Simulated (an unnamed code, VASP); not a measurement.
**SnO2: VASP beside the unnamed code**

```xyz
12
Lattice="0.0000 4.8275 3.2380 4.8275 0.0000 3.2380 4.8275 4.8275 0.0000" Properties=species:S:1:pos:R:3 pbc="T T T"
Sn    2.4137    2.4137    1.6190
Sn    7.2412    7.2412    4.8569
Sn    0.0000    0.0000    0.0000
Sn    4.8275    4.8275    3.2380
O     5.7598    3.8951    1.6190
O     5.7598    3.8951    4.8569
O     3.8951    5.7598    1.6190
O     3.8951    5.7598    4.8569
O     1.4814    1.4814    0.0000
O     6.3089    6.3089    3.2380
O     3.3460    3.3460    0.0000
O     3.3460    3.3460    3.2380
```

Alike in both runs: functional PBE; k mesh 2 × 2 × 2; occupations fermi-dirac, width 0.01 eV; no spin polarisation.

The unnamed code relaxed the structure, and its values are those at the end. VASP's run is a single point on that final structure, the one shown.

```csv
,VASP,unnamed code
version,VASP 6.6.1,unnamed code
potentials or method,"VASP PAW PBE potentials, release 64 (Sn_d, O)",plane-wave PAW DFT
plane-wave cutoff (eV),600,420
valence electrons in the cell,104,104
```

VASP gave:

| Property | Result |
| --- | --- |
| gap on the k mesh at the Fermi level (eV) | 0.66 |
| rms of the force components (eV/Å) | 0.002 |

Task: Which values does the unnamed code return?

Result: gap on the k mesh at the Fermi level (eV): 0.67; rms of the force components (eV/Å): 0.007.

The functional is the same, so the differences come from potentials, cutoffs and numerics.

The k mesh is coarse, so the values compare programs but aren't converged.

How long it took:

|  | VASP | unnamed code |
| --- | --- | --- |
| wall time | not given | 1.4 s |
| run on | 1 core | 4 threads |
| processor | Intel Xeon 8259CL | AMD EPYC 7R13 (Zen 3) |
| launch command | `mpirun -np 1 vasp_std > vasp.out` | `dft run input.yaml --threads 4 --pin off --max-ram 61235MiB --backend cpu --events-out ev --progress --plain --runs-dir out` |

Each run was timed once on a shared host, so it is rough. The unnamed code's time covers its whole relaxation, of 2 steps. The unnamed code was a development build. These times show the scale of the cost.
